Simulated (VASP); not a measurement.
# Tb2GeO (P4/mmm) in VASP: a series of runs, part 2 of 2

VASP 6.6.1.

**3. Single point, PBE**

Input file INCAR:

```
ALGO     = Normal         # electronic algorithm
EDIFF    = 1E-6           # SCF threshold, eV
ENCUT    = 600            # plane-wave cutoff, eV
GGA      = PE             # functional
GGA_COMPAT= False        
ISIF     = 2              # what is computed and relaxed
ISMEAR   = 0              # smearing method
LASPH    = True           # aspherical terms in the spheres
LCHARG   = False          # write CHGCAR
LMAXMIX  = 6              # l up to which the mixer works
LREAL    = False          # projectors in reciprocal space
LWAVE    = False          # write WAVECAR
NBANDS   = 27             # bands
NELM     = 200            # most SCF steps
PREC     = Accurate       # precision mode
SIGMA    = 0.1            # smearing width, eV
```

Input file KPOINTS:

```
k-points
0
Gamma
  8 8 10
```

Input file POSCAR:

```
Tb2GeO
1.0
    4.6837987031      0.0000000000      0.0000000000
    0.0000000000      4.6837987031      0.0000000000
    0.0000000000      0.0000000000      3.8964590146
Tb Ge O
2 1 1
Direct
    0.5000000000      0.0000000000      0.5000000000
    0.0000000000      0.5000000000      0.5000000000
    0.5000000000      0.5000000000      0.0000000000
    0.0000000000      0.0000000000      0.5000000000
```

Potentials or basis: VASP PAW PBE potentials, release 64 (Tb_3, Ge_d, O), 4f in core.

Run with:

```sh
$ cat potpaw_PBE.64/Tb_3/POTCAR potpaw_PBE.64/Ge_d/POTCAR potpaw_PBE.64/O/POTCAR > POTCAR
$ mpirun -np 1 vasp_std > vasp.out
```

OUTCAR:

```text
EDIFF = 1E-6
   ENCUT = 600
   GGA = PE
   ISIF = 2
   ISMEAR = 0
   LASPH = True
   LREAL = False
   NELM = 200
   PREC = Accurate

 ion  position               nearest neighbor table
   1  0.500  0.000  0.500-   4 2.34   4 2.34   3 3.05   3 3.05   3 3.05   3 3.05   2 3.31   2 3.31
                             2 3.31   2 3.31
   2  0.000  0.500  0.500-   4 2.34   4 2.34   3 3.05   3 3.05   3 3.05   3 3.05   1 3.31   1 3.31
                             1 3.31   1 3.31
   3  0.500  0.500  0.000-   1 3.05   2 3.05   1 3.05   2 3.05   1 3.05   1 3.05   2 3.05   2 3.05

   4  0.000  0.000  0.500-   1 2.34   2 2.34   2 2.34   1 2.34

  LATTYP: Found a simple tetragonal cell.
 ALAT       =     4.6837987031
 C/A-ratio  =     0.8319014675

  Lattice vectors:

 A1 = (   4.6837987031,   0.0000000000,   0.0000000000)
 A2 = (   0.0000000000,   4.6837987031,   0.0000000000)
 A3 = (   0.0000000000,   0.0000000000,   3.8964590146)

Analysis of symmetry for initial positions (statically):
=====================================================================
 Subroutine PRICEL returns:
 Original cell was already a primitive cell.

 Routine SETGRP: Setting up the symmetry group for a
 simple tetragonal supercell.

 Subroutine GETGRP returns: Found 16 space group operations
 (whereof 16 operations were pure point group operations)
 out of a pool of 16 trial point group operations.

The static configuration has the point symmetry D_4h.

Analysis of symmetry for dynamics (positions and initial velocities):
=====================================================================
 Subroutine PRICEL returns:
 Original cell was already a primitive cell.

 Routine SETGRP: Setting up the symmetry group for a
 simple tetragonal supercell.

[... 123 lines left out ...]
   ISMEAR =     0;   SIGMA  =   0.10  broadening in eV -4-tet -1-fermi 0-gaus
   EFERMI_NEDOS =   21; number of points for ismear=-14 and -15
   IALGO  =     38    algorithm
   IMIX   =      4    mixing-type and parameters
     AMIX     =   0.40;   BMIX     =  1.00
     AMIX_MAG =   1.60;   BMIX_MAG =  1.00
  volume/ion in A,a.u.               =      21.37       144.21
  Fermi-wavevector in a.u.,A,eV,Ry     =   1.249436  2.361091 21.239907  1.561089
  Thomas-Fermi vector in A             =   2.383476
   LORBIT       =      0    0 simple, 1 ext, 2 COOP (PROOUT), +10 PAW based schemes
   GGA     = PE    functional components
   LHFCALC =     F    Hartree Fock is set to
   AEXX    =    0.0000 exact exchange contribution
   IVDW    =     0    specifies the selected vdW correction
   LEPSILON=     F    determine dielectric tensor
   LRPA    =     F    only Hartree local field effects (RPA)
 non-spin polarized calculation
 Gauss-broadening in eV      SIGMA  =   0.10
  energy-cutoff  :      600.00
  volume of cell :       85.48
 maximum number of plane-waves:      2878
 NGX is ok and might be reduce to    40

 number of electron      38.0000005 magnetization

 Free energy of the ion-electron system (eV)
  ---------------------------------------------------
  ext. energy  EPLUGINS =         0.00000000
  ---------------------------------------------------
  free energy    TOTEN  =       -25.83670432 eV

  energy without entropy =      -25.83448774  energy(sigma->0) =      -25.83559603

 E-fermi :   3.8286     XC(G=0): -10.3149

 val. band max:        3.8273514873   @ k =   0.0000   0.0000   0.4000
 cond. band min:       3.8619666883   @ k =   0.0000   0.0000   0.5000
 fundamental gap:      0.0346152010
 Fermi energy:         3.8285652331

 k-point     1 :       0.0000    0.0000    0.0000
  band No.  band energies     occupation
      1     -19.3270      2.00000
      2     -19.3270      2.00000
      3     -19.3227      2.00000
      4     -19.2912      2.00000
      5     -19.2784      2.00000
      6     -18.9855      2.00000
[... 709 lines left out ...]
     26       8.3439      0.00000
     27       9.1756      0.00000

 [... further k-points ...]

------------------------ aborting loop because EDIFF is reached ----------------------------------------

  FORCE on cell =-STRESS in cart. coord.  units (eV):
  Direction    XX          YY          ZZ          XY          YZ          ZX
  --------------------------------------------------------------------------------------
  -------------------------------------------------------------------------------------
  Total        0.2814926      0.2814926      0.1136623      0.0000000      0.0000000      0.0000000
  in kB        5.2760764      5.2760764      2.1303963      0.0000000      0.0000000      0.0000000
  external PRESSURE =       4.2275163 kB  Pullay stress =       0.0000000 kB

 VOLUME and BASIS-vectors are now :
 -----------------------------------------------------------------------------
  energy-cutoff  :      600.00
  volume of cell :       85.48
      direct lattice vectors                 reciprocal lattice vectors
     4.683798703  0.000000000  0.000000000     0.213501917  0.000000000  0.000000000
     0.000000000  4.683798703  0.000000000     0.000000000  0.213501917  0.000000000
     0.000000000  0.000000000  3.896459015     0.000000000  0.000000000  0.256643274

 POSITION                                       TOTAL-FORCE (eV/Angst)
 -----------------------------------------------------------------------------------
      2.34190      0.00000      1.94823         0.000000      0.000000      0.000000
      0.00000      2.34190      1.94823         0.000000      0.000000      0.000000
      2.34190      2.34190      0.00000         0.000000      0.000000      0.000000
      0.00000      0.00000      1.94823         0.000000      0.000000      0.000000
 -----------------------------------------------------------------------------------
    total drift:                               -0.000000     -0.000000     -0.000000

  FREE ENERGIE OF THE ION-ELECTRON SYSTEM (eV)
  ---------------------------------------------------
  free  energy   TOTEN  =       -25.8367043183 eV

  energy  without entropy=      -25.8344877381  energy(sigma->0) =      -25.83559603
```

stdout:

```text
POSCAR found type information on POSCAR TbGeO
 POSCAR found :  3 types and       4 ions
 scaLAPACK will be used
 LDA part: xc-table for (Slater+PW92), standard interpolation
 POSCAR, INCAR and KPOINTS ok, starting setup
 FFT: planning ... GRIDC
 FFT: planning ... GRID_SOFT
 FFT: planning ... GRID
 WAVECAR not read
 entering main loop
```

It took 1.7 min on 1 thread of Intel Xeon 6975P-C (Granite Rapids), shared host; peak memory 0.4 GiB.

What came out:

| Quantity | Value |
| --- | --- |
| Free energy | -25.8367 eV |
| Pressure | 0.4 GPa |
| Band gap on the k mesh | zero (bands 19 and 20 overlap by 0.69 eV) |

Caveat: spin-orbit coupling is left out, which moves the levels of the heavy elements; the 4f electrons are frozen in the core, so they carry no moment and show no levels; the run has no spin polarisation.

The gap in the log of VASP goes by the Fermi energy; the results here count the filled bands.